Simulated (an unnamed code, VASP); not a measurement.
One calculation of AlGaN2, two programs

```
Al Ga N
1.0
    -3.14088    0.00000    0.00000
     0.00000   -3.14088    0.00000
    -0.26164    0.26164    8.84768
Al Ga N
2 2 4
Direct
  0.43207 0.56793 0.81545
  0.47372 0.52628 0.31545
  0.95290 0.04710 0.56545
  0.99455 0.00545 0.06545
  0.42215 0.07785 0.93458
  0.46380 0.03620 0.43458
  0.94200 0.55800 0.69632
  0.98365 0.51635 0.19632
```

Alike in both runs: task single point; functional LDA; k mesh 7 × 7 × 3; occupations gaussian, width 0.05 eV; no spin polarisation.

```csv
,VASP,unnamed code
version,VASP 6.6.1,unnamed code
potentials or method,"VASP PAW LDA potentials, release 64 (Al, Ga_d, N)","scalar-relativistic, plane waves, PAW"
plane-wave cutoff (eV),600,420
valence electrons in the cell,52,52
```

VASP gave:

| Property | Result |
| --- | --- |
| gap on the k mesh at the Fermi level (eV) | 2.73 |
| least direct gap on the mesh (eV) | 2.73 |
| pressure (GPa) | -2.2 |
| traceless stress, the component that is largest in VASP (GPa) | 7.54 |
| rms of the force components (eV/Å) | 0.877 |

**Question.** What did the unnamed code give for the same quantities?

**Answer.** gap on the k mesh at the Fermi level (eV): 2.72; least direct gap on the mesh (eV): 2.72; pressure (GPa): -2.9; traceless stress, the component that is largest in VASP (GPa): 7.38; rms of the force components (eV/Å): 0.860.

LDA's correlation is that of Perdew and Zunger in VASP and of Perdew and Wang (1992) in the unnamed code. Atom by atom the forces differ by 0.023 eV/Å (rms over components).

Cost of the runs:

|  | VASP | unnamed code |
| --- | --- | --- |
| wall time | not given | 4.8 s |
| run on | 1 core | 2 threads |
| processor | virtual AMD Turin | Intel Xeon 6975P-C (Granite Rapids) |
| launch command | `mpirun -np 1 vasp_std > vasp.out` | `dft run input.yaml --threads 2 --pin off --max-ram 5120MiB --backend cpu --events-out ev --progress --plain --runs-dir out` |

Each time is that of a single run on a shared host, so it is rough. A run may also have computed things that aren't shown. The unnamed code was a development build.
